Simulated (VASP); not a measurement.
TiAl:

```
Ti Al
1.0
     2.81075    0.00000    0.00000
     0.00000    2.81075    0.00000
     0.00000    0.00000    4.06642
Ti Al
1 1
Cartesian
  1.4054 1.4054 2.0332
  0.0000 0.0000 0.0000
```

* Program: VASP 6.6.1
* Task: relaxation of cell and atoms
* Functional: LDA
* Potentials or basis: VASP PAW LDA potentials, release 64 (Ti_sv, Al)
* Cutoff: 600 eV
* k mesh: 12 × 12 × 10
* Occupations: gaussian, width 0.1 eV
* Spin: no spin polarisation

At the start: pressure -5.6 GPa; volume 16.06 Å³/atom.

Question: Where does the relaxation end?

Answer: Over 13 steps the energy falls by 13.5 meV/atom and the volume is 15.31 Å³/atom (-4.7 %); space group P4/mmm (No. 123, to 0.1 Å) before and after.

Step by step:
```
step  energy change (eV)  largest force (eV/Å)  pressure (GPa)  volume (Å³)
   1              0.0000                0.0000           -5.55        32.13
   2             -0.0128                0.0000            4.57        29.61
   3             -0.0270                0.0000           -0.02        30.63
   4             -0.0270                0.0000            0.09        30.60
   5             -0.0270                0.0000           -0.05        30.64
   6             -0.0270                0.0000           -0.06        30.63
   7             -0.0270                0.0000           -0.06        30.63
   8             -0.0270                0.0000           -0.01        30.62
   9             -0.0270                0.0000            0.03        30.62
  10             -0.0270                0.0000            0.03        30.63
  11             -0.0270                0.0000           -0.01        30.63
  12             -0.0270                0.0000            0.00        30.63
  13             -0.0270                0.0000            0.00        30.62
```

Final structure:
```
Ti Al
1.0
     2.76827    0.00000    0.00000
     0.00000    2.76827    0.00000
     0.00000    0.00000    3.99610
Ti Al
1 1
Direct
  0.50000 0.50000 0.50000
  0.00000 0.00000 0.00000
```

Cost: the LDA cell relaxation behind this (2 atoms in its input) took 1.7 min of wall time on one MPI rank of Intel Xeon 6975P-C (Granite Rapids). The command was `mpirun -np 1 vasp_std > vasp.out`. The host was shared with other jobs, which can slow a run.
